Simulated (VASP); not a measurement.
**MgO: relaxation of cell and atoms with PBEsol**

MgO:

```
CELL_PARAMETERS angstrom
0.00000 2.05664 2.05664
2.05664 0.00000 2.05664
2.05664 2.05664 0.00000
ATOMIC_POSITIONS crystal
Mg 0.00000 0.00000 0.00000
O 0.50000 0.50000 0.50000
```

| Property | Result |
| --- | --- |
| Program | VASP 6.6.1 |
| Task | relaxation of cell and atoms |
| Functional | PBEsol |
| Potentials or basis | VASP PAW PBE potentials, release 64 (Mg, O) |
| Cutoff | 600 eV |
| k mesh | 8 × 8 × 8 |
| Occupations | gaussian, width 0.1 eV |
| Spin | no spin polarisation |
| Target pressure | 13.3 GPa |
| Dipole correction | no |
| Further INCAR settings | ALGO = Normal; EDIFF = 1e-07; IBRION = 2; EDIFFG = -0.05; NSW = 80; ISIF = 3 |

The pressure after relaxing is 12.7 GPa. The band gap on the k mesh is 5.36 eV.

Final structure:
```
Mg O
1.0
     0.00000    2.05664    2.05664
     2.05664    0.00000    2.05664
     2.05664    2.05664    0.00000
Mg O
1 1
Direct
  0.00000 0.00000 0.00000
  0.50000 0.50000 0.50000
```

Levels at points of the mesh, in eV from the valence-band top:
```csv
k point,band 1,band 2,band 3,band 4,band 5,band 6,band 7,band 8
"(0.00, 0.00, 0.00)",-17.59,0.00,0.00,0.00,5.36,16.03,16.03,16.03
"(0.50, 0.00, 0.00)",-16.08,-5.01,-0.75,-0.75,8.20,13.32,16.92,16.92
"(0.50, 0.50, 0.00)",-15.80,-4.45,-1.47,-1.47,8.99,10.67,13.74,19.95
```

Wall time 7.9 s on 1 thread of Intel Xeon 8259CL (shared host), peak memory 0.14 GiB.

Caveat: the relaxation stopped at its first step, so nothing moved; the cell is relaxed towards a set pressure, so the run minimises the enthalpy, not the energy; the PAW data sets were made with another functional, which shifts forces and pressure a little.
